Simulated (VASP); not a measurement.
# Si (Fd-3m) in VASP: relaxation of cell and atoms with LDA

Aim: the relaxation of cell and atoms of Si with LDA.

All numbers are computed with VASP 6.6.1; they aren't measurements. Logs are shortened: lines on timing, memory, paths and dates and some standing lists are left out, and cuts for length are marked.

### 1 The cell of the first run

The structure is cubic, space group Fd-3m (No. 227). Conventional cell: a = 5.402 Å, b = 5.402 Å, c = 5.402 Å, α = 90.00°, β = 90.00°, γ = 90.00°. Within 3.1 Å of Si (site symmetry -43m) lie 4 Si at 2.34 Å.

### 2 Relaxation of cell and atoms, LDA

INCAR reads:

```
ALGO = Normal
EDIFF = 1E-6
EDIFFG = -0.005
ENCUT = 600
GGA = CA
IBRION = 2
ISIF = 3
ISMEAR = 0
LASPH = T
LCHARG = F
LREAL = F
LWAVE = F
NELM = 80
NSW = 100
PREC = Accurate
SIGMA = 0.02
```

KPOINTS reads:

```
k-points
0
Gamma
  12 12 12
```

POSCAR reads:

```
Si
1.0
    0.0000000000      2.7009711380      2.7009711380
    2.7009711380      0.0000000000      2.7009711380
    2.7009711380      2.7009711380      0.0000000000
Si
2
Direct
    0.7500000000      0.7500000000      0.7500000000
    0.5000000000      0.5000000000      0.5000000000
```

Potentials or basis: VASP PAW LDA potentials, release 64 (Si).

On the command line:

```console
$ cat potpaw_LDA.64/Si/POTCAR > POTCAR
$ mpirun -np 1 vasp_std > vasp.out
```

OUTCAR:

```text
EDIFF = 1E-6
   EDIFFG = -0.005
   ENCUT = 600
   GGA = CA
   IBRION = 2
   ISIF = 3
   ISMEAR = 0
   LASPH = T
   LREAL = F
   NELM = 80
   NSW = 100
   PREC = Accurate

 ion  position               nearest neighbor table
   1  0.750  0.750  0.750-   2 2.34   2 2.34   2 2.34   2 2.34
   2  0.500  0.500  0.500-   1 2.34   1 2.34   1 2.34   1 2.34

  LATTYP: Found a face centered cubic cell.
 ALAT       =     5.4019422760

  Lattice vectors:

 A1 = (   0.0000000000,   2.7009711380,   2.7009711380)
 A2 = (   2.7009711380,   0.0000000000,   2.7009711380)
 A3 = (   2.7009711380,   2.7009711380,   0.0000000000)

Analysis of symmetry for initial positions (statically):
=====================================================================
 Subroutine PRICEL returns:
 Original cell was already a primitive cell.

 Routine SETGRP: Setting up the symmetry group for a
 face centered cubic supercell.

 Subroutine GETGRP returns: Found 48 space group operations
 (whereof 24 operations were pure point group operations)
 out of a pool of 48 trial point group operations.

The static configuration has the point symmetry T_d .
 The point group associated with its full space group is O_h .

Analysis of symmetry for dynamics (positions and initial velocities):
=====================================================================
 Subroutine PRICEL returns:
 Original cell was already a primitive cell.

 Routine SETGRP: Setting up the symmetry group for a
 face centered cubic supercell.

 Subroutine GETGRP returns: Found 48 space group operations
 (whereof 24 operations were pure point group operations)
 out of a pool of 48 trial point group operations.

The dynamic configuration has the point symmetry T_d .
 The point group associated with its full space group is O_h .

 Subroutine INISYM returns: Found 48 space group operations
 (whereof 24 operations are pure point group operations),
 and found     1 'primitive' translations

----------------------------------------------------------------------------------------

                                     Primitive cell

  volume of cell :      39.4085

  direct lattice vectors                    reciprocal lattice vectors
     0.000000000  2.700971138  2.700971138    -0.185118602  0.185118602  0.185118602
     2.700971138  0.000000000  2.700971138     0.185118602 -0.185118602  0.185118602
     2.700971138  2.700971138  0.000000000     0.185118602  0.185118602 -0.185118602

  length of vectors
     3.819750015  3.819750015  3.819750015     0.320634823  0.320634823  0.320634823
[... 98 lines left out ...]
   IALGO  =     38    algorithm
   IMIX   =      4    mixing-type and parameters
     AMIX     =   0.40;   BMIX     =  1.00
     AMIX_MAG =   1.60;   BMIX_MAG =  1.00
  volume/ion in A,a.u.               =      19.70       132.97
  Fermi-wavevector in a.u.,A,eV,Ry     =   0.962147  1.818195 12.595285  0.925727
  Thomas-Fermi vector in A             =   2.091581
   LORBIT       =      0    0 simple, 1 ext, 2 COOP (PROOUT), +10 PAW based schemes
   GGA     = CA    functional components
   LHFCALC =     F    Hartree Fock is set to
   AEXX    =    0.0000 exact exchange contribution
   IVDW    =     0    specifies the selected vdW correction
   LEPSILON=     F    determine dielectric tensor
   LRPA    =     F    only Hartree local field effects (RPA)
 conjugate gradient relaxation of ions
 non-spin polarized calculation
 Gauss-broadening in eV      SIGMA  =   0.02
  energy-cutoff  :      600.00
  volume of cell :       39.41
 maximum number of plane-waves:      1363
   NGX = 15   NGY = 15   NGZ = 15

--------------------------------------- Ionic step        1  -------------------------------------------

 number of electron       7.9999999 magnetization

 Free energy of the ion-electron system (eV)
  ---------------------------------------------------
  ext. energy  EPLUGINS =         0.00000000
  ---------------------------------------------------
  free energy    TOTEN  =       -11.91994445 eV

  energy without entropy =      -11.91994445  energy(sigma->0) =      -11.91994445

------------------------ aborting loop because EDIFF is reached ----------------------------------------

  FORCE on cell =-STRESS in cart. coord.  units (eV):
  Direction    XX          YY          ZZ          XY          YZ          ZX
  --------------------------------------------------------------------------------------
  -------------------------------------------------------------------------------------
  Total        0.0136450      0.0136450      0.0136450      0.0000000     -0.0000000      0.0000000
  in kB        0.5547473      0.5547473      0.5547473      0.0000000     -0.0000000      0.0000000
  external PRESSURE =       0.5547473 kB  Pullay stress =       0.0000000 kB
[... 59 lines left out ...]
--------------------------------------- Ionic step        3  -------------------------------------------

 number of electron       7.9999999 magnetization

 Free energy of the ion-electron system (eV)
  ---------------------------------------------------
  ext. energy  EPLUGINS =         0.00000000
  ---------------------------------------------------
  free energy    TOTEN  =       -11.91994861 eV

  energy without entropy =      -11.91994861  energy(sigma->0) =      -11.91994861

 E-fermi :   6.0132     XC(G=0):  -9.6634

 val. band max:        5.9277654811   @ k =   0.0000   0.0000   0.0000
 cond. band min:       6.3704799069   @ k =   0.4167   0.4167   0.0000
 fundamental gap:      0.4427144258
 Fermi energy:         6.0131546150

 k-point     1 :       0.0000    0.0000    0.0000
  band No.  band energies     occupation
      1      -6.1349      2.00000
      2       5.9278      2.00000
      3       5.9278      2.00000
      4       5.9278      2.00000
      5       8.4583      0.00000
      6       8.4583      0.00000
      7       8.4583      0.00000
      8       9.3137      0.00000
[... 243 lines left out ...]
 k-point    24 :      -0.4167    0.1667    0.0000
  band No.  band energies     occupation
      1      -3.4819      2.00000
      2      -0.9147      2.00000
      3       2.8836      2.00000
      4       4.3158      2.00000
      5       8.0357      0.00000
      6       9.9452      0.00000
      7      10.2844      0.00000
      8      13.8589      0.00000

 [... further k-points ...]

------------------------ aborting loop because EDIFF is reached ----------------------------------------

  FORCE on cell =-STRESS in cart. coord.  units (eV):
  Direction    XX          YY          ZZ          XY          YZ          ZX
  --------------------------------------------------------------------------------------
  -------------------------------------------------------------------------------------
  Total       -0.0041569     -0.0041569     -0.0041569      0.0000000     -0.0000000      0.0000000
  in kB       -0.1689072     -0.1689072     -0.1689072      0.0000000     -0.0000000      0.0000000
  external PRESSURE =      -0.1689072 kB  Pullay stress =       0.0000000 kB
[... 17 lines left out ...]
  FREE ENERGIE OF THE ION-ELECTRON SYSTEM (eV)
  ---------------------------------------------------
  free  energy   TOTEN  =       -11.9199486101 eV

  energy  without entropy=      -11.9199486101  energy(sigma->0) =      -11.91994861

 reached required accuracy - stopping structural energy minimisation
```

It took 26 s on 1 thread of Intel Xeon 6975P-C, shared host; peak memory 0.16 GiB.

What came out:

| Item | Value |
| --- | --- |
| Free energy | -11.9199 eV |
| Relaxed volume | 19.72 Å³/atom |
| Relaxed cell | a = 3.820 Å, b = 3.820 Å, c = 3.820 Å, α = 60.00°, β = 60.00°, γ = 60.00° |
| Space group after relaxing (to 0.05 Å) | Fd-3m (No. 227) |
| Energy gained by relaxing | 0.0 meV/atom |
| Ionic steps | 3 |
| Pressure after relaxing | 0.0 GPa |
| Band gap on the k mesh | 0.44 eV, indirect (least direct gap 2.53 eV) |

Final structure:
```cif
data_structure
_symmetry_space_group_name_H-M 'P 1'
_symmetry_Int_Tables_number 1
_cell_length_a 3.8205
_cell_length_b 3.8205
_cell_length_c 3.8205
_cell_angle_alpha 60.000
_cell_angle_beta 60.000
_cell_angle_gamma 60.000
_cell_volume 39.43
loop_
_atom_site_label
_atom_site_type_symbol
_atom_site_fract_x
_atom_site_fract_y
_atom_site_fract_z
_atom_site_occupancy
Si1 Si 0.75000 0.75000 0.75000 1
Si2 Si 0.50000 0.50000 0.50000 1
```

Levels at points of the mesh, in eV from the valence-band top:
```csv
k point,band 2,band 3,band 4,band 5,band 6,band 7
"(0.00, 0.00, 0.00)",0.00,0.00,0.00,2.53,2.53,2.53
"(0.50, 0.00, 0.00)",-7.06,-1.21,-1.21,1.48,3.29,3.29
"(0.50, 0.50, 0.00)",-7.86,-2.89,-2.89,0.57,0.57,10.11
```
